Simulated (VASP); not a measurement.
# P3Pt: relaxation of cell and atoms with PBE

The system is P3Pt.

```
P Pt
1.0
     3.91869    0.00000    0.00000
     0.00000    3.91869    0.00000
     0.00000    0.00000    3.91869
P Pt
3 1
Cartesian
  0.0000 1.9593 1.9593
  1.9593 0.0000 1.9593
  1.9593 1.9593 0.0000
  0.0000 0.0000 0.0000
```

| Quantity | Value |
| --- | --- |
| Program | VASP 6.6.1 |
| Task | relaxation of cell and atoms |
| Functional | PBE |
| Potentials or basis | VASP PAW PBE potentials, release 64 (P, Pt) |
| Cutoff | 500 eV |
| k mesh | 12 × 12 × 12 |
| Occupations | gaussian, width 0.1 eV |
| Spin | no spin polarisation |
| Dipole correction | no |
| Further INCAR settings | ALGO = Normal; EDIFF = 1e-07; IBRION = 2; EDIFFG = -0.01; NSW = 100; ISIF = 3 |

- Relaxed volume: 15.02 Å³/atom
- Relaxed cell: a = 3.917 Å, b = 3.917 Å, c = 3.917 Å, α = 90.00°, β = 90.00°, γ = 90.00°
- Space group after relaxing (to 0.1 Å): Pm-3m (No. 221)
- Energy gained by relaxing: 0.0 meV/atom
- Ionic steps: 3
- Pressure after relaxing: 0.0 GPa
- Band gap on the k mesh: zero (an odd number of electrons rules out a gap without spin polarisation)

Final structure:
```
CELL_PARAMETERS angstrom
3.91678 0.00000 0.00000
0.00000 3.91678 0.00000
0.00000 0.00000 3.91678
ATOMIC_POSITIONS crystal
P 0.00000 0.50000 0.50000
P 0.50000 0.00000 0.50000
P 0.50000 0.50000 0.00000
Pt 0.00000 0.00000 0.00000
```

Levels at points of the mesh, in eV from the Fermi level:
```csv
k point,band 8,band 9,band 10,band 11,band 12,band 13,band 14,band 15,band 16
"(0.00, 0.00, 0.00)",-3.65,-3.65,-2.45,-2.45,-1.35,0.27,0.27,0.27,3.34
"(0.50, 0.00, 0.00)",-3.42,-2.68,-2.68,-1.77,-1.37,-1.00,-1.00,1.95,3.53
"(0.50, 0.50, 0.00)",-3.06,-3.02,-2.38,-1.70,-1.45,-1.45,1.46,1.46,3.83
"(0.50, 0.50, 0.50)",-2.91,-2.90,-2.90,-1.97,-1.97,-1.97,4.24,4.24,4.24
```

Run time: 2.8 min on 1 thread of Intel Xeon 8481C (shared host), peak memory 0.22 GiB.

Caveat: spin-orbit coupling is left out, which moves the levels of the heavy elements; an odd number of electrons without spin polarisation forces a metal; a magnetic or distorted state may lie lower.
